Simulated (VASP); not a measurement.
# BN (P-1) in VASP: further runs

The runs below take BN through electric field gradients, with PBEsol.

Everything below comes from runs of VASP 6.6.1. Logs are shortened: lines on timing, memory, paths and dates and some standing lists are left out, and cuts for length are marked.

### 1 The cell of the first run

The typed cell holds 4 atoms: a = 2.504 Å, b = 2.515 Å, c = 6.661 Å, α = 90.21°, β = 90.57°, γ = 120.43°.

### 2 Electric field gradients, PBEsol (equal xy, yz and zx shear strains of -1 %)

INCAR

```
ALGO = Normal
EDIFF = 1E-8
ENCUT = 520
GGA = PS
ISIF = 2
ISMEAR = -1
LASPH = True
LCHARG = False
LEFG = True
LREAL = False
LWAVE = False
NBANDS = 16
NELM = 60
PREC = Accurate
SIGMA = 0.02
```

KPOINTS

```
k-points
0
Gamma
  11 11 4
```

POSCAR

```
BN
1.0
    2.5039917043     -0.0125199585     -0.0125199585
   -1.2628384543      2.1747804061     -0.0045826229
   -0.0333060000     -0.0333060000      6.6612000000
B N
2 2
Direct
    0.3333333333      0.6666666667      0.2500000000
    0.6666666667      0.3333333333      0.7500000000
    0.3333333333      0.6666666667      0.7500000000
    0.6666666667      0.3333333333      0.2500000000
```

Potentials or basis: VASP PAW PBE potentials, release 64 (B, N).

Launch:

```bash
$ cat potpaw_PBE.64/B/POTCAR potpaw_PBE.64/N/POTCAR > POTCAR
$ mpirun -np 1 vasp_std > vasp.out
```

OUTCAR:

```text
EDIFF = 1E-8
   ENCUT = 520
   GGA = PS
   ISIF = 2
   ISMEAR = -1
   LASPH = True
   LREAL = False
   NELM = 60
   PREC = Accurate

 ion  position               nearest neighbor table
   1  0.333  0.667  0.250-   4 1.44   4 1.45   4 1.45
   2  0.667  0.333  0.750-   3 1.44   3 1.45   3 1.45
   3  0.333  0.667  0.750-   2 1.44   2 1.45   2 1.45
   4  0.667  0.333  0.250-   1 1.44   1 1.45   1 1.45

  LATTYP: Found a triclinic cell.
 ALAT       =     2.4932156207
 B/A-ratio  =     1.0043472704
 C/A-ratio  =     2.6717972054
 COS(alpha) =     0.0099745013
 COS(beta)  =     0.0136846555
 COS(gamma) =     0.4934979113

  Lattice vectors:

 A1 = (   1.2411532500,   2.1622604476,  -0.0171025814)
 A2 = (   2.5039917043,  -0.0125199585,  -0.0125199585)
 A3 = (   0.0333060000,   0.0333060000,  -6.6612000000)

Analysis of symmetry for initial positions (statically):
=====================================================================
 Subroutine PRICEL returns:
 Original cell was already a primitive cell.

 Routine SETGRP: Setting up the symmetry group for a
 triclinic supercell.

 Subroutine GETGRP returns: Found  2 space group operations
 (whereof  2 operations were pure point group operations)
 out of a pool of  2 trial point group operations.

The static configuration has the point symmetry S_2 .

Analysis of symmetry for dynamics (positions and initial velocities):
=====================================================================
 Subroutine PRICEL returns:
 Original cell was already a primitive cell.

 Routine SETGRP: Setting up the symmetry group for a
 triclinic supercell.

 Subroutine GETGRP returns: Found  2 space group operations
 (whereof  2 operations were pure point group operations)
 out of a pool of  2 trial point group operations.

The dynamic configuration has the point symmetry S_2 .

 Subroutine INISYM returns: Found  2 space group operations
 (whereof  2 operations are pure point group operations),
 and found     1 'primitive' translations

----------------------------------------------------------------------------------------

                                     Primitive cell

  volume of cell :      36.1673

  direct lattice vectors                    reciprocal lattice vectors
     2.503991704 -0.012519958 -0.012519958     0.400541126  0.232590492  0.003165658
    -1.262838454  2.174780406 -0.004582623     0.002317423  0.461167090  0.002317423
    -0.033306000 -0.033306000  6.661200000     0.000754425  0.000754425  0.150130645

  length of vectors
     2.504054303  2.514846273  6.661366528     0.463186304  0.461178735  0.150134436

  position of ions in fractional coordinates (direct lattice)
     0.333333333  0.666666667  0.250000000
     0.666666667  0.333333333  0.750000000
     0.333333333  0.666666667  0.750000000
     0.666666667  0.333333333  0.250000000

  ion indices of the primitive-cell ions
   primitive index   ion index
                 1           1
                 2           2
                 3           3
                 4           4

----------------------------------------------------------------------------------------

 KPOINTS: k-points

Automatic generation of k-mesh.
 Grid dimensions read from file:
 generate k-points for:   11   11    4

 Generating k-lattice:

  Cartesian coordinates                     Fractional coordinates (reciprocal lattice)
     0.036412830  0.021144590  0.000287787     0.090909091 -0.000000000 -0.000000000
     0.000210675  0.041924281  0.000210675     0.000000000  0.090909091  0.000000000
     0.000188606  0.000188606  0.037532661     0.000000000  0.000000000  0.250000000

  Length of vectors
     0.042107846  0.041925340  0.037533609

  Shift w.r.t. Gamma in fractional coordinates (k-lattice)
     0.000000000  0.000000000  0.000000000

 Subroutine IBZKPT returns following result:
 ===========================================

 Found    243 irreducible k-points:

 Following reciprocal coordinates:
            Coordinates               Weight
  0.000000  0.000000  0.000000      1.000000
  0.090909 -0.000000  0.000000      2.000000
  0.181818 -0.000000 -0.000000      2.000000
  0.272727  0.000000 -0.000000      2.000000
  0.363636  0.000000 -0.000000      2.000000
  0.454545  0.000000 -0.000000      2.000000
[... 16 lines left out ...]
  0.454545  0.181818  0.000000      2.000000
 -0.454545  0.181818 -0.000000      2.000000
 [... further k-points ...]
   k-points           NKPTS =    243   k-points in BZ     NKDIM =    243   number of bands    NBANDS=     16
   number of dos      NEDOS =    301   number of ions     NIONS =      4
   total plane-waves  NPLWV =  20000
   dimension x,y,z NGX =    20 NGY =   20 NGZ =   50
   dimension x,y,z NGXF=    40 NGYF=   40 NGZF=  100
   ions per type =               2   2
   NGX,Y,Z   is equivalent  to a cutoff of  13.28, 13.22, 12.48 a.u.
   NGXF,Y,Z  is equivalent  to a cutoff of  26.56, 26.44, 24.96 a.u.
 SYSTEM =  unknown system
   PREC   = accura    normal or accurate (medium, high low for compatibility)
   ISTART =      0    job   : 0-new  1-cont  2-samecut
   ICHARG =      2    charge: 1-file 2-atom 10-const
   ISPIN  =      1    spin polarized calculation?
   LNONCOLLINEAR =      F non collinear calculations
   LSORBIT =      F    spin-orbit coupling
   LASPH  =      T    aspherical Exc in radial PAW
   ENCUT  =  520.0 eV  38.22 Ry    6.18 a.u.   4.66  4.68 12.39*2*pi/ulx,y,z
   NELM   =     60;   NELMIN=  2; NELMDL= -5     # of ELM steps
   EDIFF  = 0.1E-07   stopping-criterion for ELM
   LREAL  =      F    real-space projection
   EDIFFG = 0.1E-06   stopping-criterion for IOM
   NSW    =      0    number of steps for IOM
   IBRION =     -1    ionic relax: 0-MD 1-quasi-New 2-CG
   NFREE  =      0    steps in history (QN), initial steepest desc. (CG)
   ISIF   =      2    stress and relaxation
   ISYM   =      2    0-nonsym 1-usesym 2-fastsym
   POTIM  = 0.5000    time-step for ionic-motion
   TEBEG  =    0.0;   TEEND  =   0.0 temperature during run
   PSTRESS=    0.0 pullay stress
   NELECT =      16.0000    total number of electrons
   NUPDOWN=      -1.0000    fix difference up-down
   EMIN   =  10.00;   EMAX   =-10.00  energy-range for DOS
   EFERMI =   0.00;   METHOD = LEGACY
   ISMEAR =    -1;   SIGMA  =   0.02  broadening in eV -4-tet -1-fermi 0-gaus
   EFERMI_NEDOS =   21; number of points for ismear=-14 and -15
   IALGO  =     38    algorithm
   IMIX   =      4    mixing-type and parameters
     AMIX     =   0.40;   BMIX     =  1.00
     AMIX_MAG =   1.60;   BMIX_MAG =  1.00
  volume/ion in A,a.u.               =       9.04        61.02
  Fermi-wavevector in a.u.,A,eV,Ry     =   1.247411  2.357264 21.171117  1.556033
  Thomas-Fermi vector in A             =   2.381544
   LORBIT       =      0    0 simple, 1 ext, 2 COOP (PROOUT), +10 PAW based schemes
   GGA     = PS    functional components
   LHFCALC =     F    Hartree Fock is set to
   AEXX    =    0.0000 exact exchange contribution
   IVDW    =     0    specifies the selected vdW correction
   LEPSILON=     F    determine dielectric tensor
   LRPA    =     F    only Hartree local field effects (RPA)
 non-spin polarized calculation
  energy-cutoff  :      520.00
  volume of cell :       36.17
 maximum number of plane-waves:       989
   NGX =  9   NGY =  9   NGZ = 25

 number of electron      15.9999998 magnetization

 Free energy of the ion-electron system (eV)
  ---------------------------------------------------
  ext. energy  EPLUGINS =         0.00000000
  ---------------------------------------------------
  free energy    TOTEN  =       -36.56165413 eV

  energy without entropy =      -36.56165413  energy(sigma->0) =      -36.56165413

 E-fermi :   2.5977     XC(G=0): -10.2826

 val. band max:        2.1971269506   @ k =   0.3636   0.2727   0.0000
 cond. band min:       6.3901644769   @ k =   0.4545   0.4545   0.0000
 fundamental gap:      4.1930375263
 Fermi energy:         2.5976964350

 k-point     1 :       0.0000    0.0000    0.0000
  band No.  band energies     occupation
      1     -15.5926      2.00000
      2     -15.2957      2.00000
      3      -4.1147      2.00000
      4      -1.9664      2.00000
      5       0.8354      2.00000
      6       0.8724      2.00000
[... 433 lines left out ...]
      3      -5.1611      2.00000
      4      -5.1138      2.00000
      5      -3.0714      2.00000
      6      -3.0088      2.00000
[... 8 lines left out ...]
     15      16.8117      0.00000
     16      18.9670      0.00000

 [... further k-points ...]
[... 5 lines left out ...]
  --------------------------------------------------------------------------------------
  -------------------------------------------------------------------------------------
  Total        0.1780603      0.1771408      0.1578831      0.8402245      0.0057632      0.0057033
  in kB        7.8879015      7.8471682      6.9940712     37.2211447      0.2553032      0.2526500
  external PRESSURE =       7.5763803 kB  Pullay stress =       0.0000000 kB

 VOLUME and BASIS-vectors are now :
 -----------------------------------------------------------------------------
  energy-cutoff  :      520.00
  volume of cell :       36.17
      direct lattice vectors                 reciprocal lattice vectors
     2.503991704 -0.012519958 -0.012519958     0.400541126  0.232590492  0.003165658
    -1.262838454  2.174780406 -0.004582623     0.002317423  0.461167090  0.002317423
    -0.033306000 -0.033306000  6.661200000     0.000754425  0.000754425  0.150130645

 POSITION                                       TOTAL-FORCE (eV/Angst)
 -----------------------------------------------------------------------------------
     -0.01555      1.43735      1.65807         0.130399      0.003088     -0.000783
      1.22340      0.69160      4.98603        -0.130399     -0.003088      0.000783
     -0.03221      1.42070      4.98867         0.132220      0.003101     -0.000620
      1.24006      0.70825      1.65543        -0.132220     -0.003101      0.000620
 -----------------------------------------------------------------------------------
    total drift:                                0.000000     -0.000000     -0.000000

  FREE ENERGIE OF THE ION-ELECTRON SYSTEM (eV)
  ---------------------------------------------------
  free  energy   TOTEN  =       -36.5616541274 eV

  energy  without entropy=      -36.5616541274  energy(sigma->0) =      -36.56165413

 Electric field gradients (V/A^2)
---------------------------------------------------------------------
 ion       V_xx      V_yy      V_zz      V_xy      V_xz      V_yz
---------------------------------------------------------------------
   1     -17.333   -17.326    34.659    -0.429     0.264     0.264
   2     -17.333   -17.326    34.659    -0.429     0.264     0.264
   3      -2.077    -2.087     4.164    -1.834    -0.001     0.001
   4      -2.077    -2.087     4.164    -1.834    -0.001     0.001
---------------------------------------------------------------------

 Electric field gradients after diagonalization (V/A^2)
 (convention: |V_zz| > |V_xx| > |V_yy|)
----------------------------------------------------------------------
 ion       V_xx      V_yy      V_zz     asymmetry (V_yy - V_xx)/ V_zz
----------------------------------------------------------------------
   1     -17.761   -16.900    34.661       0.025
   2     -17.761   -16.900    34.661       0.025
   3      -3.916    -0.248     4.164       0.881
   4      -3.916    -0.248     4.164       0.881
----------------------------------------------------------------------

           NMR quadrupolar parameters

 Cq : quadrupolar parameter    Cq=e*Q*V_zz/h
 eta: asymmetry parameters     (V_yy - V_xx)/ V_zz
 Q  : nuclear electric quadrupole moment in mb (millibarn)
----------------------------------------------------------------------
 ion       Cq(MHz)       eta       Q (mb)
----------------------------------------------------------------------
   1       0.084       0.025       1.000
   2       0.084       0.025       1.000
   3       0.010       0.881       1.000
   4       0.010       0.881       1.000
----------------------------------------------------------------------
```

Run time: 77 s. Hardware: 1 thread of Intel Xeon Platinum 8488C (Sapphire Rapids), shared host; peak memory 0.23 GiB.

Results:

| Quantity | Value |
| --- | --- |
| Free energy | -36.5617 eV |
| Pressure | 0.8 GPa |
| Largest force | 0.132 eV/Å |
| Band gap on the k mesh | 4.19 eV (least direct gap 4.59 eV) |
| Largest electric field gradient by atom | B +34.7; N +4.2 V/Å² |

Forces in eV/Å, atoms in the order of the input:
```
B    0.130  0.003 -0.001
B   -0.130 -0.003  0.001
N    0.132  0.003 -0.001
N   -0.132 -0.003  0.001
```

Stress tensor (GPa, compression positive):
```
0.79 3.72 0.03
3.72 0.78 0.03
0.03 0.03 0.70
```

Electric field gradients, principal values (V/Å²):
```tsv
atom	least	middle	greatest (by size)
1 B	-16.900	-17.761	34.661
2 B	-16.900	-17.761	34.661
3 N	-0.248	-3.916	4.164
4 N	-0.248	-3.916	4.164
```

Caveat: the cell differs from its parent crystal (equal xy, yz and zx shear strains of -1 %); without QUAD_EFG the Cq values of the log hold for a quadrupole moment of 1 mb, not for the nuclei; the PAW data sets were made with another functional, which shifts forces and pressure a little.

[end of part 1 of 2]
